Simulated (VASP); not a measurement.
Write the native input for VASP 6.6.1 that does the following.

- Task: electric field gradients
- Functional: PBE
- Potentials or basis: VASP PAW PBE potentials, release 64 (Si, O)
- Cutoff: 520 eV
- k mesh: 12 × 12 × 12
- Occupations: fermi-dirac, width 0.05 eV
- Spin: no spin polarisation
- Dipole correction: no
- Further INCAR settings: ALGO = Normal; EDIFF = 1e-08; NBANDS = 15

The structure of SiO2 (fluorite type) lies in POSCAR:

```
SiO2
1.0
    0.0000000000      2.2903572460      2.2903572460
    2.2903572460      0.0000000000      2.2903572460
    2.2903572460      2.2903572460      0.0000000000
Si O
1 2
Direct
    0.0000000000      0.0000000000      0.0000000000
    0.2500000000      0.2500000000      0.2500000000
    0.7500000000      0.7500000000      0.7500000000
```

One way to write it, as run:

INCAR

```
SYSTEM = SiO2
PREC = Accurate
ENCUT = 520
EDIFF = 1E-8
ISMEAR = -1
SIGMA = 0.05
LREAL = .False.
LASPH = .True.
NELM = 60
ALGO = Normal
ISIF = 2
LWAVE = .False.
LCHARG = .False.
GGA = PE
LEFG = .True.
NBANDS = 15
```

KPOINTS

```
regular mesh
0
Gamma
  12 12 12
  0 0 0
```

Potentials or basis: VASP PAW PBE potentials, release 64 (Si, O).

Run with:

```bash
$ cat potpaw_PBE.64/Si/POTCAR potpaw_PBE.64/O/POTCAR > POTCAR
$ mpirun -np 1 vasp_std > vasp.out
```

It gave:

```yaml
Pressure: 0.4 GPa
Band_gap_on_the_k_mesh: 1.76 eV, indirect (least direct gap 2.01 eV)
```

Caveat: without QUAD_EFG the Cq values of the log hold for a quadrupole moment of 1 mb, not for the nuclei.

Wall time 8.2 s on 1 thread of Intel(R) Xeon(R) 6975P-C (Granite Rapids), on a shared host, peak memory 0.14 GiB.
